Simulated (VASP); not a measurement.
# Al14Ag in VASP: notebook

The runs below take Al14Ag through single point, with PBE.

Program: VASP 6.6.1. These are calculated values, not measurements. Logs are shortened: lines on timing, memory, paths and dates and some standing lists are left out, and cuts for length are marked.

**1. The cell of the first run**

The cell holds a slab with vacuum, 15 atoms: a = 4.949 Å, b = 4.949 Å, c = 21.332 Å, α = 90.00°, β = 90.00°, γ = 120.00°.

**2. Single point, PBE**

The input, INCAR:

```
PREC     = Accurate       # precision mode
ENCUT    = 400            # plane-wave cutoff, eV
EDIFF    = 1E-6           # SCF threshold, eV
ISMEAR   = 1              # smearing method
SIGMA    = 0.1            # smearing width, eV
LREAL    = False          # projectors in reciprocal space
LASPH    = True           # aspherical terms in the spheres
NELM     = 120            # most SCF steps
ALGO     = Normal         # electronic algorithm
ISIF     = 2              # what is computed and relaxed
LWAVE    = False          # write WAVECAR
LCHARG   = False          # write CHGCAR
LDIPOL   = True         
IDIPOL   = 3            
DIPOL    = 0.5 0.5 0.500
GGA      = PE             # functional
NBANDS   = 40             # bands
GGA_COMPAT= False        
NELMDL   = -8
```

The input, KPOINTS:

```
regular mesh
0
Gamma
  6 6 1
```

The input, POSCAR:

```
Al14Ag
1.0
    4.2859218466      2.4744781319      0.0000000000
   -4.2859218466      2.4744781319      0.0000000000
    0.0000000000      0.0000000000     21.3318491085
Al Ag
14 1
Direct
   -0.0004562897      0.0000000000      0.2766727098
    0.3337896230      0.6671229563      0.2766727098
    0.6666666667      0.3328770437      0.2766727098
    0.3325865816      1.0000000000      0.3889674111
    0.6666666667      0.6659199149      0.3889674111
    0.0007467518      0.3340800851      0.3889674111
    0.0000000000      0.6666666667      0.4999989480
    0.3333333333      0.3333333333      0.4999989480
    0.0007472876      0.0000000000      0.6110302943
    0.3325860457      0.6659193790      0.6110302943
    0.6666666667      0.3340806210      0.6110302943
    0.3337895408      1.0000000000      0.7233258374
    0.6666666667      0.6671228741      0.7233258374
   -0.0004562074      0.3328771259      0.7233258374
    0.6666666667      1.0000000000      0.4999992103
```

Potentials or basis: VASP PAW PBE potentials, release 64 (Al, Ag).

On the command line:

```console
> cat potpaw_PBE.64/Al/POTCAR potpaw_PBE.64/Ag/POTCAR > POTCAR
> mpirun -np 1 vasp_std > vasp.out
```

OUTCAR:

```text
PREC = Accurate
   ENCUT = 400
   EDIFF = 1E-6
   ISMEAR = 1
   LREAL = False
   LASPH = True
   NELM = 120
   ISIF = 2
   GGA = PE
   NELMDL = -8

 ion  position               nearest neighbor table
   1  1.000  0.000  0.277-   3 2.85   2 2.85   3 2.86   2 2.86   2 2.86   3 2.86   4 2.91   6 2.91
                             5 2.91
   2  0.334  0.667  0.277-   1 2.85   3 2.85   3 2.86   3 2.86   1 2.86   1 2.86   6 2.91   5 2.91
                             4 2.91
   3  0.667  0.333  0.277-   1 2.85   2 2.85   2 2.86   2 2.86   1 2.86   1 2.86   5 2.91   6 2.91
                             4 2.91
   4  0.333  0.000  0.389-   6 2.85   6 2.85   5 2.85   5 2.85   5 2.86   6 2.86   8 2.89   7 2.89
                            15 2.89   1 2.91   2 2.91   3 2.91
   5  0.667  0.666  0.389-   6 2.85   6 2.85   4 2.85   4 2.85   4 2.86   6 2.86   7 2.89   8 2.89
                            15 2.89   3 2.91   1 2.91   2 2.91
   6  0.001  0.334  0.389-   4 2.85   5 2.85   5 2.85   4 2.85   5 2.86   4 2.86   8 2.89   7 2.89
                            15 2.89   2 2.91   1 2.91   3 2.91
   7  0.000  0.667  0.500-  15 2.86   8 2.86   8 2.86   8 2.86  15 2.86  15 2.86   9 2.89  11 2.89
                            10 2.89   5 2.89   4 2.89   6 2.89
   8  0.333  0.333  0.500-   7 2.86  15 2.86   7 2.86  15 2.86   7 2.86  15 2.86  10 2.89   9 2.89
                            11 2.89   6 2.89   4 2.89   5 2.89
   9  0.001  0.000  0.611-  10 2.85  11 2.85  10 2.85  11 2.85  11 2.86  10 2.86   7 2.89   8 2.89
                            15 2.89  12 2.91  14 2.91  13 2.91
  10  0.333  0.666  0.611-  11 2.85   9 2.85  11 2.85   9 2.85   9 2.86  11 2.86   8 2.89   7 2.89
                            15 2.89  14 2.91  12 2.91  13 2.91
  11  0.667  0.334  0.611-  10 2.85   9 2.85  10 2.85   9 2.85   9 2.86  10 2.86   7 2.89   8 2.89
                            15 2.89  13 2.91  14 2.91  12 2.91
  12  0.334  0.000  0.723-  13 2.85  14 2.85  14 2.86  13 2.86  13 2.86  14 2.86   9 2.91  10 2.91
                            11 2.91
  13  0.667  0.667  0.723-  12 2.85  14 2.85  14 2.86  12 2.86  12 2.86  14 2.86  11 2.91   9 2.91
                            10 2.91
  14  1.000  0.333  0.723-  13 2.85  12 2.85  12 2.86  13 2.86  13 2.86  12 2.86  10 2.91   9 2.91
                            11 2.91
  15  0.667  0.000  0.500-   7 2.86   8 2.86   8 2.86   7 2.86   7 2.86   8 2.86   9 2.89  11 2.89
                            10 2.89   5 2.89   4 2.89   6 2.89

  LATTYP: Found a hexagonal cell.
 ALAT       =     4.9489562637
 C/A-ratio  =     4.3103733336

  Lattice vectors:

 A1 = (   4.2859218466,   2.4744781319,   0.0000000000)
 A2 = (  -4.2859218466,   2.4744781319,   0.0000000000)
 A3 = (   0.0000000000,   0.0000000000,  21.3318491085)

Analysis of symmetry for initial positions (statically):
=====================================================================
 Subroutine PRICEL returns:
 Original cell was already a primitive cell.

 Routine SETGRP: Setting up the symmetry group for a
 hexagonal supercell.

 Subroutine GETGRP returns: Found 12 space group operations
 (whereof  2 operations were pure point group operations)
 out of a pool of 24 trial point group operations.

The static configuration has the point symmetry C_1h.
 The point group associated with its full space group is D_3d.

Analysis of symmetry for dynamics (positions and initial velocities):
=====================================================================
 Subroutine PRICEL returns:
 Original cell was already a primitive cell.

 Routine SETGRP: Setting up the symmetry group for a
 hexagonal supercell.

 Subroutine GETGRP returns: Found 12 space group operations
 (whereof  2 operations were pure point group operations)
 out of a pool of 24 trial point group operations.

The dynamic configuration has the point symmetry C_1h.
 The point group associated with its full space group is D_3d.

 Subroutine INISYM returns: Found 12 space group operations
 (whereof  2 operations are pure point group operations),
 and found     1 'primitive' translations

----------------------------------------------------------------------------------------

                                     Primitive cell

  volume of cell :     452.4664

  direct lattice vectors                    reciprocal lattice vectors
     4.285921847  2.474478132  0.000000000     0.116661017  0.202062808  0.000000000
    -4.285921847  2.474478132  0.000000000    -0.116661017  0.202062808  0.000000000
     0.000000000  0.000000000 21.331849108     0.000000000  0.000000000  0.046878261

  length of vectors
     4.948956264  4.948956264 21.331849108     0.233322033  0.233322033  0.046878261

  position of ions in fractional coordinates (direct lattice)
     0.999543710  0.000000000  0.276672710
     0.333789623  0.667122956  0.276672710
     0.666666667  0.332877044  0.276672710
     0.332586582  0.000000000  0.388967411
     0.666666667  0.665919915  0.388967411
     0.000746752  0.334080085  0.388967411
     0.000000000  0.666666667  0.499998948
     0.333333333  0.333333333  0.499998948
     0.000747288  0.000000000  0.611030294
     0.332586046  0.665919379  0.611030294
[... 35 lines left out ...]
     0.019443503  0.033677135  0.000000000     0.166666667  0.000000000  0.000000000
    -0.019443503  0.033677135  0.000000000     0.000000000  0.166666667  0.000000000
     0.000000000  0.000000000  0.046878261     0.000000000  0.000000000  1.000000000

  Length of vectors
     0.038887006  0.038887006  0.046878261

  Shift w.r.t. Gamma in fractional coordinates (k-lattice)
     0.000000000  0.000000000  0.000000000

 Subroutine IBZKPT returns following result:
 ===========================================

 Found      7 irreducible k-points:

 Following reciprocal coordinates:
            Coordinates               Weight
  0.000000  0.000000  0.000000      1.000000
  0.166667  0.000000  0.000000      6.000000
  0.333333  0.000000  0.000000      6.000000
  0.500000  0.000000  0.000000      3.000000
  0.166667  0.166667  0.000000      6.000000
  0.333333  0.166667  0.000000     12.000000
  0.333333  0.333333  0.000000      2.000000
   k-points           NKPTS =      7   k-points in BZ     NKDIM =      7   number of bands    NBANDS=     40
   number of dos      NEDOS =    301   number of ions     NIONS =     15
   total plane-waves  NPLWV = 143360
   dimension x,y,z NGX =    32 NGY =   32 NGZ =  140
   dimension x,y,z NGXF=    64 NGYF=   64 NGZF=  280
   ions per type =              14   1
   NGX,Y,Z   is equivalent  to a cutoff of  10.75, 10.75, 10.91 a.u.
   NGXF,Y,Z  is equivalent  to a cutoff of  21.50, 21.50, 21.82 a.u.
 SYSTEM =  unknown system
   PREC   = accura    normal or accurate (medium, high low for compatibility)
   ISTART =      0    job   : 0-new  1-cont  2-samecut
   ICHARG =      2    charge: 1-file 2-atom 10-const
   ISPIN  =      1    spin polarized calculation?
   LNONCOLLINEAR =      F non collinear calculations
   LSORBIT =      F    spin-orbit coupling
   LASPH  =      T    aspherical Exc in radial PAW
   ENCUT  =  400.0 eV  29.40 Ry    5.42 a.u.   8.07  8.07 34.79*2*pi/ulx,y,z
   NELM   =    120;   NELMIN=  2; NELMDL= -8     # of ELM steps
   EDIFF  = 0.1E-05   stopping-criterion for ELM
   LREAL  =      F    real-space projection
   EDIFFG = 0.1E-04   stopping-criterion for IOM
   NSW    =      0    number of steps for IOM
   IBRION =     -1    ionic relax: 0-MD 1-quasi-New 2-CG
   NFREE  =      0    steps in history (QN), initial steepest desc. (CG)
   ISIF   =      2    stress and relaxation
   ISYM   =      2    0-nonsym 1-usesym 2-fastsym
   POTIM  = 0.5000    time-step for ionic-motion
   TEBEG  =    0.0;   TEEND  =   0.0 temperature during run
   PSTRESS=    0.0 pullay stress
   NELECT =      53.0000    total number of electrons
   NUPDOWN=      -1.0000    fix difference up-down
   EMIN   =  10.00;   EMAX   =-10.00  energy-range for DOS
   EFERMI =   0.00;   METHOD = LEGACY
   ISMEAR =     1;   SIGMA  =   0.10  broadening in eV -4-tet -1-fermi 0-gaus
   EFERMI_NEDOS =   21; number of points for ismear=-14 and -15
   IALGO  =     38    algorithm
   IMIX   =      4    mixing-type and parameters
     AMIX     =   0.40;   BMIX     =  1.00
     AMIX_MAG =   1.60;   BMIX_MAG =  1.00
  volume/ion in A,a.u.               =      30.16       203.56
  Fermi-wavevector in a.u.,A,eV,Ry     =   0.801010  1.513690  8.729732  0.641617
  Thomas-Fermi vector in A             =   1.908415
   LORBIT       =      0    0 simple, 1 ext, 2 COOP (PROOUT), +10 PAW based schemes
   GGA     = PE    functional components
   LHFCALC =     F    Hartree Fock is set to
   AEXX    =    0.0000 exact exchange contribution
   IVDW    =     0    specifies the selected vdW correction
   LEPSILON=     F    determine dielectric tensor
   LRPA    =     F    only Hartree local field effects (RPA)
 non-spin polarized calculation
 Methfessel and Paxton  Order N= 1 SIGMA  =   0.10
  energy-cutoff  :      400.00
  volume of cell :      452.47
 maximum number of plane-waves:      8248
   NGX = 17   NGY = 17   NGZ = 69

 number of electron      52.9999995 magnetization

 dipolmoment           0.000000      0.000000      0.000948 electrons x Angstroem

 Free energy of the ion-electron system (eV)
  ---------------------------------------------------
  ext. energy  EPLUGINS =         0.00000000
  ---------------------------------------------------
  free energy    TOTEN  =       -52.82094942 eV

  energy without entropy =      -52.82027612  energy(sigma->0) =      -52.82072499

 E-fermi :   2.8162     XC(G=0):  -6.5819

 val. band max:        2.6907681370   @ k =   0.3333   0.3333   0.0000
 cond. band min:       2.8558150878   @ k =   0.1667   0.1667   0.0000
 fundamental gap:      0.1650469508
 Fermi energy:         2.8161824243

 k-point     1 :       0.0000    0.0000    0.0000
  band No.  band energies     occupation
      1      -7.9619      2.00000
      2      -7.4296      2.00000
      3      -6.2096      2.00000
      4      -4.8433      2.00000
      5      -3.7308      2.00000
      6      -3.3510      2.00000
[... 276 lines left out ...]
     37       5.6164      0.00000
     38       5.6164      0.00000
 [bands above 38 left out]

------------------------ aborting loop because EDIFF is reached ----------------------------------------

 vacuum level on the upper side and lower side of the slab       (xc-potential included)        -0.390        -0.399

  FORCE on cell =-STRESS in cart. coord.  units (eV):
  Direction    XX          YY          ZZ          XY          YZ          ZX
  --------------------------------------------------------------------------------------
  -------------------------------------------------------------------------------------
  Total       -4.9889434     -4.9889434      0.0581906      0.0000000      0.0000000      0.0000000
  in kB      -17.6657792    -17.6657792      0.2060522      0.0000000      0.0000000      0.0000000
  external PRESSURE =     -11.7085020 kB  Pullay stress =       0.0000000 kB

 VOLUME and BASIS-vectors are now :
 -----------------------------------------------------------------------------
  energy-cutoff  :      400.00
  volume of cell :      452.47
      direct lattice vectors                 reciprocal lattice vectors
     4.285921847  2.474478132  0.000000000     0.116661017  0.202062808  0.000000000
    -4.285921847  2.474478132  0.000000000    -0.116661017  0.202062808  0.000000000
     0.000000000  0.000000000 21.331849108     0.000000000  0.000000000  0.046878261

 POSITION                                       TOTAL-FORCE (eV/Angst)
 -----------------------------------------------------------------------------------
      4.28397      2.47335      5.90194         0.002077      0.001199     -0.013804
     -1.42864      2.47674      5.90194         0.000000     -0.002398     -0.013804
      1.43060      2.47335      5.90194        -0.002077      0.001199     -0.013804
      1.42544      0.82298      8.29739         0.000506      0.000292      0.016542
      0.00320      3.29746      8.29739        -0.000506      0.000292      0.016542
     -1.42864      0.82852      8.29739         0.000000     -0.000584      0.016542
     -2.85728      1.64965     10.66590         0.000000     -0.000000     -0.000000
      0.00000      1.64965     10.66590         0.000000     -0.000000     -0.000000
      0.00320      0.00185     13.03441        -0.000506     -0.000292     -0.016542
     -1.42864      2.47078     13.03441         0.000000      0.000584     -0.016542
      1.42544      2.47633     13.03441         0.000506     -0.000292     -0.016542
      1.43060      0.82595     15.42988        -0.002077     -0.001199      0.013804
     -0.00196      3.30043     15.42988         0.002077     -0.001199      0.013804
      2.85728      3.29705     15.42988         0.000000      0.002398      0.013804
      2.85728      1.64965     10.66591         0.000000     -0.000000     -0.000000
 -----------------------------------------------------------------------------------
    total drift:                               -0.000008     -0.000004      0.036734

  FREE ENERGIE OF THE ION-ELECTRON SYSTEM (eV)
  ---------------------------------------------------
  free  energy   TOTEN  =       -52.8209494166 eV

  energy  without entropy=      -52.8202761231  energy(sigma->0) =      -52.82072499

 vacuum level on the upper side and lower side of the slab         6.415         6.405
```

Wall time 2.8 min (1 thread of Intel Xeon 8481C, shared host); peak memory 0.39 GiB.

Results:

```
Free energy            : -52.8209 eV
Largest force          : 0.017 eV/Å
Band gap on the k mesh : zero (an odd number of electrons rules out a gap without spin polarisation)
```

Forces on the atoms (eV/Å):
```
Al   0.002  0.001 -0.014
Al   0.000 -0.002 -0.014
Al  -0.002  0.001 -0.014
Al   0.001  0.000  0.017
Al  -0.001  0.000  0.017
Al   0.000 -0.001  0.017
Al   0.000  0.000  0.000
Al   0.000  0.000  0.000
Al  -0.001  0.000 -0.017
Al   0.000  0.001 -0.017
Al   0.001  0.000 -0.017
Al  -0.002 -0.001  0.014
Al   0.002 -0.001  0.014
Al   0.000  0.002  0.014
Ag   0.000  0.000  0.000
```

(Continued in part 2 of 2.)

The gap in the log of VASP goes by the Fermi energy; the results here count the filled bands.